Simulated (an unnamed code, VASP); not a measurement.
One calculation of YAl3N4, two programs

File INCAR:

```
SYSTEM = YAl3N4
PREC     = Accurate       ! precision mode
ENCUT    = 600            ! plane-wave cutoff, eV
EDIFF    = 1E-7           ! SCF threshold, eV
ISMEAR   = 0              ! smearing method
SIGMA    = 0.1            ! smearing width, eV
LREAL    = .False.        ! projectors in reciprocal space
LASPH    = .True.         ! aspherical terms in the spheres
NELM     = 120            ! most SCF steps
ALGO     = Normal         ! electronic algorithm
ISIF     = 3              ! what is computed and relaxed
LWAVE    = .False.        ! write WAVECAR
LCHARG   = .False.        ! write CHGCAR
GGA      = PE             ! functional
IBRION   = 2              ! ionic algorithm
NSW      = 90             ! ionic steps
EDIFFG   = -0.04          ! ionic threshold
GGA_COMPAT= .False.      
NELMIN   = 4
```

KPOINTS

```
regular mesh
0
Gamma
  6 6 6
  0 0 0
```

Contents of POSCAR:

```
YAl3N4
1.0
   -2.4083401000      2.4083401000      4.8166802000
    2.4083401000     -2.4083401000      4.8166802000
    2.4083401000      2.4083401000     -4.8166802000
Y Al N
1 3 4
Direct
    0.0000000000      0.0000000000      0.0000000000
    0.5000000000      0.5000000000      0.0000000000
    0.7500000000      0.2500000000      0.5000000000
    0.2500000000      0.7500000000      0.5000000000
    0.7500000000      0.7500000000      0.0000000000
    0.2500000000      0.2500000000      0.0000000000
    0.5000000000      0.0000000000      0.5000000000
    0.0000000000      0.5000000000      0.5000000000
```

Input for the unnamed code:

```yaml
crystal:
  lattice:
    - [-2.4083401, 2.4083401, 4.8166802]
    - [2.4083401, -2.4083401, 4.8166802]
    - [2.4083401, 2.4083401, -4.8166802]
  atoms:
    - { symbol: "Y", position: [0.0, 0.0, 0.0] }
    - { symbol: Al, position: [0.5, 0.5, 0.0] }
    - { symbol: Al, position: [0.75, 0.25, 0.5] }
    - { symbol: Al, position: [0.25, 0.75, 0.5] }
    - { symbol: "N", position: [0.75, 0.75, 0.0] }
    - { symbol: "N", position: [0.25, 0.25, 0.0] }
    - { symbol: "N", position: [0.5, 0.0, 0.5] }
    - { symbol: "N", position: [0.0, 0.5, 0.5] }
basis:
  ecutwfc: 420
kpoints:
  mp_grid: { grid: [6, 6, 6] }
hamiltonian:
  xc: pbe
scf:
  occupations: { method: gaussian, width: 0.1 }
  lower_state_search: "off"
output:
  forces: true
  stress: true
  eigenvalues: true
relax:
  adjacent_minimum: "off"
  f_tol: 0.04
  max_steps: 70
  cell: { stress_tol: 0.4 }
```

Alike in both runs: task relaxation of cell and atoms; functional PBE; k mesh 6 × 6 × 6; occupations gaussian, width 0.1 eV; no spin polarisation.

```csv
,VASP,unnamed code
version,VASP 6.6.1,unnamed code
potentials or method,"VASP PAW PBE potentials, release 64 (Y_sv, Al, N), cutoff 600 eV","scalar-relativistic, plane waves, PAW"
valence electrons in the cell,40,40
```

The unnamed code gave:

| Quantity | Value |
| --- | --- |
| gap on the k mesh at the Fermi level, each at its own relaxed structure (eV) | 1.83 |
| relaxed volume (Å³/atom) | 10.45 |
| relaxed cell length with the largest relative difference (Å) | 5.230 |

**Question.** Which values does VASP return?

**Answer.** gap on the k mesh at the Fermi level, each at its own relaxed structure (eV): 1.85; relaxed volume (Å³/atom): 10.43; relaxed cell length with the largest relative difference (Å): 5.227.

Noted on VASP's run: the volume moved by over 15 %.

Cost of the runs:

|  | unnamed code | VASP |
| --- | --- | --- |
| wall time | 20 s | not given |
| run on | 1 thread | 1 core |
| processor | AMD EPYC 9R45 (Zen 5) | Intel Xeon 8259CL |
| launch command | `dft run input.yaml --threads 1 --pin off --max-ram 2560MiB --backend cpu --events-out ev --progress --plain --runs-dir out` | `mpirun -np 1 vasp_std > vasp.out` |

Each run was timed once on a shared host, so it is rough. The unnamed code's time covers its whole relaxation, of 8 steps. The unnamed code was a development build. These times show the scale of the cost.
